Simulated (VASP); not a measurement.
HfO2, 12 atoms in the cell. Symmetry: Pca2_1, No. 29, orthorhombic system. The conventional cell has a = 5.113 Å, b = 4.903 Å, c = 4.930 Å, α = 90.00°, β = 90.00°, γ = 90.00°. Within 2.6 Å of Hf (site symmetry 1) lie 7 O at 1.98 to 2.18 Å. O (site symmetry 1) has 3 Hf at 1.98 to 2.09 Å and 9 O at 2.46 to 2.90 Å within 2.9 Å. O (site symmetry 1) has 4 Hf at 2.06 to 2.18 Å and 7 O at 2.46 to 2.75 Å within 2.8 Å. 

* Program: VASP 6.6.1
* Task: single point
* Functional: PBEsol
* Dispersion: D3(BJ)
* Potentials or basis: VASP PAW PBE potentials, release 64 (Hf_pv, O)
* Cutoff: 520 eV
* k mesh: 5 × 6 × 5
* Occupations: fermi-dirac, width 0.05 eV
* Spin: no spin polarisation
* Dipole correction: no
* Further INCAR settings: ALGO = Normal; EDIFF = 1e-06; NBANDS = 56

Potentials or basis: VASP PAW PBE potentials, release 64 (Hf_pv, O).

Run with:

```bash
$ cat potpaw_PBE.64/Hf_pv/POTCAR potpaw_PBE.64/O/POTCAR > POTCAR
$ mpirun -np 1 vasp_std > vasp.out
```

Hardware: 1 thread of AMD EPYC 9R14 (Zen 4), on a shared host.

**Question.** Estimate the wall time of this run.

**Answer.** Wall time 2.5 min on 1 thread of AMD EPYC 9R14 (Zen 4), on a shared host, peak memory 0.31 GiB. Counts: scf iterations 14, k points 36.
